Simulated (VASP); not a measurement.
# Br (Pm-3m) in VASP: relaxation of cell and atoms with r2SCAN

Aim: the relaxation of cell and atoms of Br with r2SCAN.

Program: VASP 6.6.1. These are calculated values, not measurements. Logs are shortened: lines on timing, memory, paths and dates and some standing lists are left out, and cuts for length are marked.

## 1. The cell of the first run

It takes space group Pm-3m (No. 221, cubic). The conventional cell has a = 3.079 Å, b = 3.079 Å, c = 3.079 Å, α = 90.00°, β = 90.00°, γ = 90.00°. Within 4.1 Å of Br (site symmetry m-3m) lie 6 Br at 3.08 Å.

## 2. Relaxation of cell and atoms, r2SCAN

The input, POSCAR:

```
Br
1.0
    3.0791442374      0.0000000000      0.0000000000
    0.0000000000      3.0791442374      0.0000000000
    0.0000000000      0.0000000000      3.0791442374
Br
1
Direct
    0.0000000000      0.0000000000      0.0000000000
```

The input, INCAR.step1:

```
SYSTEM = Br
PREC = Accurate
ENCUT = 550
ISMEAR = -1
SIGMA = 0.02
LREAL = .FALSE.
LASPH = .TRUE.
NELM = 120
GGA = PE
ALGO = Normal
EDIFF = 1E-5
LWAVE = .TRUE.
LCHARG = .FALSE.
GGA_COMPAT = .FALSE.
IBRION = 2
ISIF = 3
EDIFFG = -0.005
NELMIN = 4
NSW = 100
```

The input, INCAR.step2:

```
SYSTEM = Br
PREC = Accurate
ENCUT = 550
EDIFF = 1E-7
ISMEAR = -1
SIGMA = 0.02
LREAL = .FALSE.
LASPH = .TRUE.
NELM = 120
ALGO = Normal
ISIF = 3
LWAVE = .FALSE.
LCHARG = .FALSE.
METAGGA = R2SCAN
LMIXTAU = .TRUE.
IBRION = 2
NSW = 60
EDIFFG = -0.03
ISTART = 1
GGA_COMPAT = .FALSE.
NELMIN = 4
```

The input, KPOINTS:

```
regular mesh
0
G
  8 8 8
  0 0 0
```

Potentials or basis: VASP PAW PBE potentials, release 64 (Br).

Run with:

```sh
$ cat potpaw_PBE.64/Br/POTCAR > POTCAR
$ cp INCAR.step1 INCAR
$ mpirun -np 1 vasp_std > vasp.out
$ cp INCAR.step2 INCAR
$ mpirun -np 1 vasp_std > vasp.out
```

OUTCAR:

```text
SYSTEM = Br
   PREC = Accurate
   ENCUT = 550
   EDIFF = 1E-7
   ISMEAR = -1
   LREAL = .FALSE.
   LASPH = .TRUE.
   NELM = 120
   ISIF = 3
   METAGGA = R2SCAN
   IBRION = 2
   NSW = 60
   EDIFFG = -0.03
   ISTART = 1
   NELMIN = 4

 ion  position               nearest neighbor table
   1  0.000  0.000  0.000-

  LATTYP: Found a simple cubic cell.
 ALAT       =     3.0791442374

  Lattice vectors:

 A1 = (   3.0791442374,   0.0000000000,   0.0000000000)
 A2 = (   0.0000000000,   3.0791442374,   0.0000000000)
 A3 = (   0.0000000000,   0.0000000000,   3.0791442374)

Analysis of symmetry for initial positions (statically):
=====================================================================
 Subroutine PRICEL returns:
 Original cell was already a primitive cell.

 Routine SETGRP: Setting up the symmetry group for a
 simple cubic supercell.

 Subroutine GETGRP returns: Found 48 space group operations
 (whereof 48 operations were pure point group operations)
 out of a pool of 48 trial point group operations.

The static configuration has the point symmetry O_h .

Analysis of symmetry for dynamics (positions and initial velocities):
=====================================================================
 Subroutine PRICEL returns:
 Original cell was already a primitive cell.

 Routine SETGRP: Setting up the symmetry group for a
 simple cubic supercell.

 Subroutine GETGRP returns: Found 48 space group operations
 (whereof 48 operations were pure point group operations)
 out of a pool of 48 trial point group operations.

The dynamic configuration has the point symmetry O_h .

 Subroutine INISYM returns: Found 48 space group operations
 (whereof 48 operations are pure point group operations),
 and found     1 'primitive' translations

----------------------------------------------------------------------------------------

                                     Primitive cell

  volume of cell :      29.1938

  direct lattice vectors                    reciprocal lattice vectors
     3.079144237  0.000000000  0.000000000     0.324765559  0.000000000  0.000000000
     0.000000000  3.079144237  0.000000000     0.000000000  0.324765559  0.000000000
     0.000000000  0.000000000  3.079144237     0.000000000  0.000000000  0.324765559

  length of vectors
     3.079144237  3.079144237  3.079144237     0.324765559  0.324765559  0.324765559

  position of ions in fractional coordinates (direct lattice)
     0.000000000  0.000000000  0.000000000

  ion indices of the primitive-cell ions
   primitive index   ion index
                 1           1

----------------------------------------------------------------------------------------

 KPOINTS: regular mesh

Automatic generation of k-mesh.
 Grid dimensions read from file:
 generate k-points for:    8    8    8

 Generating k-lattice:

  Cartesian coordinates                     Fractional coordinates (reciprocal lattice)
     0.040595695  0.000000000  0.000000000     0.125000000  0.000000000  0.000000000
     0.000000000  0.040595695  0.000000000     0.000000000  0.125000000  0.000000000
     0.000000000  0.000000000  0.040595695     0.000000000  0.000000000  0.125000000

  Length of vectors
     0.040595695  0.040595695  0.040595695

  Shift w.r.t. Gamma in fractional coordinates (k-lattice)
     0.000000000  0.000000000  0.000000000

 Subroutine IBZKPT returns following result:
 ===========================================

 Found     35 irreducible k-points:

 Following reciprocal coordinates:
            Coordinates               Weight
  0.000000  0.000000  0.000000      1.000000
  0.125000  0.000000  0.000000      6.000000
  0.250000  0.000000  0.000000      6.000000
  0.375000  0.000000  0.000000      6.000000
  0.500000  0.000000  0.000000      3.000000
  0.125000  0.125000  0.000000     12.000000
[... 16 lines left out ...]
  0.375000  0.375000  0.125000     24.000000
  0.500000  0.375000  0.125000     24.000000
 [... further k-points ...]
   k-points           NKPTS =     35   k-points in BZ     NKDIM =     35   number of bands    NBANDS=      7
   number of dos      NEDOS =    301   number of ions     NIONS =      1
   total plane-waves  NPLWV =  13824
   dimension x,y,z NGX =    24 NGY =   24 NGZ =   24
   dimension x,y,z NGXF=    48 NGYF=   48 NGZF=   48
   ions per type =               1
   NGX,Y,Z   is equivalent  to a cutoff of  12.96, 12.96, 12.96 a.u.
   NGXF,Y,Z  is equivalent  to a cutoff of  25.92, 25.92, 25.92 a.u.
 SYSTEM =  Br
   PREC   = accura    normal or accurate (medium, high low for compatibility)
   ISTART =      1    job   : 0-new  1-cont  2-samecut
   ICHARG =      0    charge: 1-file 2-atom 10-const
   ISPIN  =      1    spin polarized calculation?
   LNONCOLLINEAR =      F non collinear calculations
   LSORBIT =      F    spin-orbit coupling
   LASPH  =      T    aspherical Exc in radial PAW
   ENCUT  =  550.0 eV  40.42 Ry    6.36 a.u.   5.89  5.89  5.89*2*pi/ulx,y,z
   NELM   =    120;   NELMIN=  4; NELMDL=  0     # of ELM steps
   EDIFF  = 0.1E-06   stopping-criterion for ELM
   LREAL  =      F    real-space projection
   EDIFFG = -.3E-01   stopping-criterion for IOM
   NSW    =     60    number of steps for IOM
   IBRION =      2    ionic relax: 0-MD 1-quasi-New 2-CG
   NFREE  =      1    steps in history (QN), initial steepest desc. (CG)
   ISIF   =      3    stress and relaxation
   ISYM   =      2    0-nonsym 1-usesym 2-fastsym
   POTIM  = 0.5000    time-step for ionic-motion
   TEBEG  =    0.0;   TEEND  =   0.0 temperature during run
   PSTRESS=    0.0 pullay stress
   NELECT =       7.0000    total number of electrons
   NUPDOWN=      -1.0000    fix difference up-down
   EMIN   =  10.00;   EMAX   =-10.00  energy-range for DOS
   EFERMI =   0.00;   METHOD = LEGACY
   ISMEAR =    -1;   SIGMA  =   0.02  broadening in eV -4-tet -1-fermi 0-gaus
   EFERMI_NEDOS =   21; number of points for ismear=-14 and -15
   IALGO  =     38    algorithm
   IMIX   =      4    mixing-type and parameters
     AMIX     =   0.40;   BMIX     =  1.00
     AMIX_MAG =   1.60;   BMIX_MAG =  1.00
  volume/ion in A,a.u.               =      29.19       197.01
  Fermi-wavevector in a.u.,A,eV,Ry     =   1.017054  1.921954 14.073859  1.034399
  Thomas-Fermi vector in A             =   2.150433
   LORBIT       =      0    0 simple, 1 ext, 2 COOP (PROOUT), +10 PAW based schemes
   METAGGA = R2SCAN    functional components
   LHFCALC =     F    Hartree Fock is set to
   AEXX    =    0.0000 exact exchange contribution
   IVDW    =     0    specifies the selected vdW correction
   LEPSILON=     F    determine dielectric tensor
   LRPA    =     F    only Hartree local field effects (RPA)
 conjugate gradient relaxation of ions
 non-spin polarized calculation
  energy-cutoff  :      550.00
  volume of cell :       29.19
 maximum number of plane-waves:       876
 NGX is ok and might be reduce to    24

 number of electron       7.0000002 magnetization

 Free energy of the ion-electron system (eV)
  ---------------------------------------------------
  ext. energy  EPLUGINS =         0.00000000
  ---------------------------------------------------
  free energy    TOTEN  =       -12.73646014 eV

  energy without entropy =      -12.73455705  energy(sigma->0) =      -12.73550859

 E-fermi :   0.8473     XC(G=0):  -9.1578

 val. band max:        0.7643427092   @ k =   0.0000   0.0000   0.0000
 cond. band min:       0.8550329546   @ k =   0.1250   0.0000   0.0000
 fundamental gap:      0.0906902454
 Fermi energy:         0.8472596078

 k-point     1 :       0.0000    0.0000    0.0000
  band No.  band energies     occupation
      1     -15.4073      2.00000
      2       0.7643      1.96883
      3       0.7643      1.96883
      4       0.7643      1.96883
      5       8.0251      0.00000
      6      10.4652      0.00000
      7      10.4652      0.00000

 k-point     2 :       0.1250    0.0000    0.0000
  band No.  band energies     occupation
      1     -15.2849      2.00000
      2      -0.2880      2.00000
      3       0.8550      0.80808
      4       0.8550      0.80808
      5       8.5841      0.00000
      6      10.6443      0.00000
      7      11.5790      0.00000

 k-point     3 :       0.2500    0.0000    0.0000
  band No.  band energies     occupation
      1     -14.9650      2.00000
      2      -2.1848      2.00000
      3       1.0855      0.00001
      4       1.0855      0.00001
      5       9.4926      0.00000
      6      11.1381      0.00000
      7      13.8711      0.00000

 k-point     4 :       0.3750    0.0000    0.0000
  band No.  band energies     occupation
      1     -14.6011      2.00000
      2      -3.6959      2.00000
      3       1.3348      0.00000
      4       1.3348      0.00000
      5      10.6171      0.00000
      6      11.7657      0.00000
      7      14.0369      0.00000

 k-point     5 :       0.5000    0.0000    0.0000
  band No.  band energies     occupation
      1     -14.4335      2.00000
      2      -4.2679      2.00000
      3       1.4445      0.00000
      4       1.4445      0.00000
      5      11.5308      0.00000
      6      12.0925      0.00000
      7      13.1073      0.00000
[... 161 lines left out ...]
 k-point    22 :       0.5000    0.2500    0.1250
  band No.  band energies     occupation
      1     -13.8943      2.00000
      2      -3.6462      2.00000
      3      -1.0944      2.00000
      4       0.8677      0.52889
      5       9.1264      0.00000
      6      13.0038      0.00000
      7      13.7047      0.00000

 k-point    23 :       0.3750    0.3750    0.1250
  band No.  band energies     occupation
      1     -13.7093      2.00000
      2      -2.7365      2.00000
      3      -2.6500      2.00000
      4       1.0084      0.00063
      5       8.0654      0.00000
      6      13.3321      0.00000
      7      14.4108      0.00000

 k-point    24 :       0.5000    0.3750    0.1250
  band No.  band energies     occupation
      1     -13.5501      2.00000
      2      -3.2398      2.00000
      3      -2.5099      2.00000
      4       1.1266      0.00000
      5       7.4638      0.00000
      6      13.6198      0.00000
      7      14.0487      0.00000

 [... further k-points ...]

------------------------ aborting loop because EDIFF is reached ----------------------------------------

  FORCE on cell =-STRESS in cart. coord.  units (eV):
  Direction    XX          YY          ZZ          XY          YZ          ZX
  --------------------------------------------------------------------------------------
  -------------------------------------------------------------------------------------
  Total       -0.0061519     -0.0061519     -0.0061519      0.0000000      0.0000000     -0.0000000
  in kB       -0.3376205     -0.3376205     -0.3376205      0.0000000      0.0000000     -0.0000000
  external PRESSURE =      -0.3376205 kB  Pullay stress =       0.0000000 kB

 VOLUME and BASIS-vectors are now :
 -----------------------------------------------------------------------------
  energy-cutoff  :      550.00
  volume of cell :       29.19
      direct lattice vectors                 reciprocal lattice vectors
     3.079144237  0.000000000  0.000000000     0.324765559  0.000000000  0.000000000
     0.000000000  3.079144237  0.000000000     0.000000000  0.324765559  0.000000000
     0.000000000  0.000000000  3.079144237     0.000000000  0.000000000  0.324765559

 POSITION                                       TOTAL-FORCE (eV/Angst)
 -----------------------------------------------------------------------------------
      0.00000      0.00000      0.00000         0.000000      0.000000      0.000000
 -----------------------------------------------------------------------------------
    total drift:                                0.000000      0.000000      0.000000

  FREE ENERGIE OF THE ION-ELECTRON SYSTEM (eV)
  ---------------------------------------------------
  free  energy   TOTEN  =       -12.7364601384 eV

  energy  without entropy=      -12.7345570492  energy(sigma->0) =      -12.73550859

 reached required accuracy - stopping structural energy minimisation
```

Wall time 31 s (1 thread of Intel Xeon (Emerald Rapids), shared host); peak memory 0.14 GiB.

Results:

```
Free energy             : -12.7365 eV
Pressure after relaxing : 0.0 GPa
Band gap on the k mesh  : zero (an odd number of electrons rules out a gap without spin polarisation)
```

Final structure:
```cif
data_structure
_symmetry_space_group_name_H-M 'P 1'
_symmetry_Int_Tables_number 1
_cell_length_a 3.0791
_cell_length_b 3.0791
_cell_length_c 3.0791
_cell_angle_alpha 90.000
_cell_angle_beta 90.000
_cell_angle_gamma 90.000
_cell_volume 29.19
loop_
_atom_site_label
_atom_site_type_symbol
_atom_site_fract_x
_atom_site_fract_y
_atom_site_fract_z
_atom_site_occupancy
Br1 Br 0.00000 0.00000 0.00000 1
```

Levels at points of the mesh, in eV from the Fermi level:
| k point | band 1 | band 2 | band 3 | band 4 | band 5 | band 6 | band 7 |
| --- | --- | --- | --- | --- | --- | --- | --- |
| (0.00, 0.00, 0.00) | -16.25 | -0.08 | -0.08 | -0.08 | 7.18 | 9.62 | 9.62 |
| (0.50, 0.00, 0.00) | -15.28 | -5.12 | 0.60 | 0.60 | 10.68 | 11.25 | 12.26 |
| (0.50, 0.50, 0.00) | -14.35 | -4.02 | -4.02 | 1.21 | 5.76 | 12.91 | 15.96 |
| (0.50, 0.50, 0.50) | -13.46 | -3.08 | -3.08 | -3.08 | 8.18 | 8.18 | 8.18 |

Caveat: the PAW data sets were made with another functional, which shifts forces and pressure a little; an odd number of electrons without spin polarisation forces a metal; a magnetic or distorted state may lie lower.

The gap in the log of VASP goes by the Fermi energy; the results here count the filled bands.